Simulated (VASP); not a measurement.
# GaP in VASP: notebook

GaP is run at these levels: PBE+D3(BJ); tasks: relaxation of the atoms.

Program: VASP 6.6.1. These are calculated values, not measurements. Logs are shortened: lines on timing, memory, paths and dates and some standing lists are left out, and cuts for length are marked.

**1. The cell of the first run**

The cell holds a slab with vacuum, 4 atoms: a = 3.881 Å, b = 3.881 Å, c = 18.291 Å, α = 90.00°, β = 90.00°, γ = 120.00°.

**2. Relaxation of the atoms, PBE+D3(BJ)**

INCAR

```
ALGO = Normal
DIPOL = 0.5 0.5 0.376
EDIFF = 1E-7
EDIFFG = -0.003
ENCUT = 450
GGA = PE
GGA_COMPAT = False
IBRION = 2
IDIPOL = 3
ISIF = 2
ISMEAR = 0
IVDW = 12
LASPH = True
LCHARG = False
LDIPOL = True
LREAL = False
LWAVE = False
NELM = 120
NELMDL = -8
NELMIN = 4
NSW = 40
PREC = Accurate
SIGMA = 0.05
```

KPOINTS

```
k-points
0
Gamma
  9 9 1
```

POSCAR

```
GaP
1.0
    3.8810983029      0.0000000000      0.0000000000
   -1.9405491515      3.3611297249      0.0000000000
    0.0000000000      0.0000000000     18.2908062858
Ga P
2 2
Selective dynamics
Direct
    0.3333333333      0.6666666667      0.2676428292  F F T
    0.0000000000      1.0000000000      0.5057079574  F F T
    0.6666666667      0.3333333333      0.2460252397  F F F
    0.3333333333      0.6666666667      0.4840903678  F F T
```

Potentials or basis: VASP PAW PBE potentials, release 64 (Ga_d, P).

Command:

```sh
cat potpaw_PBE.64/Ga_d/POTCAR potpaw_PBE.64/P/POTCAR > POTCAR
mpirun -np 1 vasp_std > vasp.out
```

OUTCAR:

```text
EDIFF = 1E-7
   EDIFFG = -0.003
   ENCUT = 450
   GGA = PE
   IBRION = 2
   ISIF = 2
   ISMEAR = 0
   IVDW = 12
   LASPH = True
   LREAL = False
   NELM = 120
   NELMDL = -8
   NELMIN = 4
   NSW = 40
   PREC = Accurate
 IVDW          = 12

 ion  position               nearest neighbor table
   1  0.333  0.667  0.268-   3 2.28   3 2.28   3 2.28
   2  0.000  0.000  0.506-   4 2.28   4 2.28   4 2.28
   3  0.667  0.333  0.246-   1 2.28   1 2.28   1 2.28
   4  0.333  0.667  0.484-   2 2.28   2 2.28   2 2.28

  LATTYP: Found a hexagonal cell.
 ALAT       =     3.8810983029
 C/A-ratio  =     4.7127912921

  Lattice vectors:

 A1 = (   3.8810983029,   0.0000000000,   0.0000000000)
 A2 = (  -1.9405491515,   3.3611297249,   0.0000000000)
 A3 = (   0.0000000000,   0.0000000000,  18.2908062858)

Analysis of symmetry for initial positions (statically):
=====================================================================
 Subroutine PRICEL returns:
 Original cell was already a primitive cell.

 Routine SETGRP: Setting up the symmetry group for a
 hexagonal supercell.

 Subroutine GETGRP returns: Found  6 space group operations
 (whereof  6 operations were pure point group operations)
 out of a pool of 24 trial point group operations.

The static configuration has the point symmetry C_3v.

Analysis of symmetry for dynamics (positions and initial velocities):
=====================================================================
 Subroutine PRICEL returns:
 Original cell was already a primitive cell.

 Routine SETGRP: Setting up the symmetry group for a
 hexagonal supercell.

 Subroutine GETGRP returns: Found  6 space group operations
 (whereof  6 operations were pure point group operations)
 out of a pool of 24 trial point group operations.

The dynamic configuration has the point symmetry C_3v.

Analysis of constrained symmetry for selective dynamics:
=====================================================================
 Subroutine PRICEL returns:
 Original cell was already a primitive cell.

 Routine SETGRP: Setting up the symmetry group for a
 hexagonal supercell.

 Subroutine GETGRP returns: Found  6 space group operations
 (whereof  6 operations were pure point group operations)
 out of a pool of 24 trial point group operations.

The constrained configuration has the point symmetry C_3v.

 Subroutine INISYM returns: Found  6 space group operations
 (whereof  6 operations are pure point group operations),
[... 100 lines left out ...]
   EMIN   =  10.00;   EMAX   =-10.00  energy-range for DOS
   EFERMI =   0.00;   METHOD = LEGACY
   ISMEAR =     0;   SIGMA  =   0.05  broadening in eV -4-tet -1-fermi 0-gaus
   EFERMI_NEDOS =   21; number of points for ismear=-14 and -15
   IALGO  =     38    algorithm
   IMIX   =      4    mixing-type and parameters
     AMIX     =   0.40;   BMIX     =  1.00
     AMIX_MAG =   1.60;   BMIX_MAG =  1.00
  volume/ion in A,a.u.               =      59.65       402.54
  Fermi-wavevector in a.u.,A,eV,Ry     =   0.871535  1.646962 10.334617  0.759573
  Thomas-Fermi vector in A             =   1.990656
   LORBIT       =      0    0 simple, 1 ext, 2 COOP (PROOUT), +10 PAW based schemes
   GGA     = PE    functional components
   LHFCALC =     F    Hartree Fock is set to
   AEXX    =    0.0000 exact exchange contribution
   IVDW    =    12    specifies the selected vdW correction
   LEPSILON=     F    determine dielectric tensor
   LRPA    =     F    only Hartree local field effects (RPA)
 conjugate gradient relaxation of ions
 non-spin polarized calculation
 Gauss-broadening in eV      SIGMA  =   0.05
  energy-cutoff  :      450.00
  volume of cell :      238.60
 maximum number of plane-waves:      5223
 NGX is ok and might be reduce to    28
   NGX = 13   NGY = 13   NGZ = 63

--------------------------------------- Ionic step        1  -------------------------------------------

 number of electron      35.9999993 magnetization

 Free energy of the ion-electron system (eV)
  ---------------------------------------------------
  ext. energy  EPLUGINS =         0.00000000
  ---------------------------------------------------
  free energy    TOTEN  =       -16.56203069 eV

  energy without entropy =      -16.56203069  energy(sigma->0) =      -16.56203069

------------------------ aborting loop because EDIFF is reached ----------------------------------------

 Edisp (eV)   -0.67364

 E8    (eV) :    -0.2924
[... 111 lines left out ...]
  FREE ENERGIE OF THE ION-ELECTRON SYSTEM (eV)
  ---------------------------------------------------
  free  energy   TOTEN  =       -17.2424343703 eV

  energy  without entropy=      -17.2424343703  energy(sigma->0) =      -17.24243437

[... ionic steps 4 to 31 ...]

--------------------------------------- Ionic step       32  -------------------------------------------

 number of electron      36.0000014 magnetization

------------------------ aborting loop because EDIFF is reached ----------------------------------------
[... 79 lines left out ...]
--------------------------------------- Ionic step       34  -------------------------------------------

 number of electron      36.0000014 magnetization

 dipolmoment           0.000000      0.000000     -0.167747 electrons x Angstroem

 Free energy of the ion-electron system (eV)
  ---------------------------------------------------
  ext. energy  EPLUGINS =         0.00000000
  ---------------------------------------------------
  free energy    TOTEN  =       -16.66711016 eV

  energy without entropy =      -16.66711016  energy(sigma->0) =      -16.66711016

 E-fermi :  -1.3567     XC(G=0):  -4.1226

 val. band max:       -1.5827233735   @ k =   0.3333   0.3333   0.0000
 cond. band min:      -0.8613215677   @ k =   0.3333   0.3333   0.0000
 fundamental gap:      0.7214018059
 Fermi energy:        -1.3566604162

 k-point     1 :       0.0000    0.0000    0.0000
  band No.  band energies     occupation
      1     -17.1143      2.00000
      2     -17.0033      2.00000
      3     -17.0033      2.00000
      4     -16.9350      2.00000
      5     -16.9350      2.00000
      6     -15.7724      2.00000
[... 289 lines left out ...]
     21       2.8048      0.00000
     22       3.5047      0.00000

------------------------ aborting loop because EDIFF is reached ----------------------------------------

 vacuum level on the upper side and lower side of the slab       (xc-potential included)        -1.143         1.112

 Edisp (eV)   -0.82248

 E8    (eV) :    -0.3649

  FORCE on cell =-STRESS in cart. coord.  units (eV):
  Direction    XX          YY          ZZ          XY          YZ          ZX
  --------------------------------------------------------------------------------------
  -------------------------------------------------------------------------------------
  Total      -0.36329    -0.36329    -0.05840     0.00000     0.00000     0.00000
  in kB      -2.43941    -2.43941    -0.39214     0.00000     0.00000     0.00000
  external pressure =       -1.76 kB  Pullay stress =        0.00 kB
[... 19 lines left out ...]
  FREE ENERGIE OF THE ION-ELECTRON SYSTEM (eV)
  ---------------------------------------------------
  free  energy   TOTEN  =       -17.4895938714 eV

  energy  without entropy=      -17.4895938714  energy(sigma->0) =      -17.48959387

 reached required accuracy - stopping structural energy minimisation

 vacuum level on the upper side and lower side of the slab         2.147         4.474
```

OSZICAR:

```text
N       E                     dE             d eps       ncg     rms          rms(c)
DAV:   1     0.221178993378E+03    0.22118E+03   -0.15472E+04   568   0.148E+03
DAV:   2     0.776729096108E+01   -0.21341E+03   -0.20811E+03   622   0.327E+02
DAV:   3    -0.162561313697E+02   -0.24023E+02   -0.23403E+02   636   0.110E+02
DAV:   4    -0.175029370985E+02   -0.12468E+01   -0.12439E+01   690   0.252E+01
[... 497 lines left out ...]
       N       E                     dE             d eps       ncg     rms          rms(c)
DAV:   1    -0.166671027063E+02    0.87138E-04   -0.14678E-03   528   0.224E-01    0.870E-03
DAV:   2    -0.166671103338E+02   -0.76275E-05   -0.96881E-05   786   0.626E-02    0.391E-03
DAV:   3    -0.166671102169E+02    0.11688E-06   -0.56496E-06   642   0.154E-02    0.289E-03
DAV:   4    -0.166671101565E+02    0.60409E-07   -0.72321E-07   598   0.543E-03
  34 F= -.17489594E+02 E0= -.17489594E+02  d E =-.350680E-05
```

Run time: 38 min. Hardware: 1 thread of Intel Xeon Platinum 8259CL at 2.50GHz (Skylake/Cascade Lake), shared host; peak memory 0.34 GiB.

Results:

```yaml
Free_energy: -17.4896 eV
Energy_gained_by_relaxing: 63.5 meV/atom
Ionic_steps: 34
Band_gap_on_the_k_mesh: 0.72 eV
Dispersion_energy_per_atom: -0.206 eV
```

The path:
```csv
step,energy change (eV),largest force on free atoms (eV/Å),pressure (GPa)
1,0.0000,0.1451,-0.23
2,-0.0018,0.1379,-0.25
3,-0.0068,0.1127,-0.29
4,-0.0147,0.0982,-0.38
5,-0.0205,0.1717,-0.59
6,-0.0244,0.1653,-0.60
7,-0.0361,0.1659,-0.62
8,-0.0590,0.2490,-0.67
9,-0.1007,0.4371,-0.71
10,-0.0304,1.4373,-0.08
11,-0.1098,0.4831,-0.69
12,-0.1215,0.7164,-0.51
13,-0.1223,0.5802,-0.58
14,-0.1232,0.6217,-0.56
15,-0.1264,0.6274,-0.54
16,-0.1349,0.6523,-0.49
17,-0.1446,0.7353,-0.37
18,-0.1551,0.6876,-0.36
19,-0.1837,0.5859,-0.36
20,-0.2284,0.3314,-0.31
21,-0.2509,0.1251,-0.19
22,-0.2534,0.0334,-0.21
23,-0.2534,0.0371,-0.21
24,-0.2535,0.0282,-0.21
25,-0.2537,0.0236,-0.21
26,-0.2537,0.0280,-0.21
27,-0.2538,0.0197,-0.20
28,-0.2538,0.0119,-0.19
29,-0.2538,0.0247,-0.17
30,-0.2539,0.0168,-0.19
31,-0.2539,0.0082,-0.18
32,-0.2539,0.0050,-0.18
33,-0.2539,0.0056,-0.17
34,-0.2539,0.0020,-0.18
```

Final structure:
```
Ga P
1.0
     3.88110    0.00000    0.00000
    -1.94055    3.36113    0.00000
     0.00000    0.00000   18.29081
Ga P
2 2
Direct
  0.33333 0.66667 0.27729
  0.00000 0.00000 0.45270
  0.66667 0.33333 0.24603
  0.33333 0.66667 0.42297
```

(Part 1 of 2 ends here.)
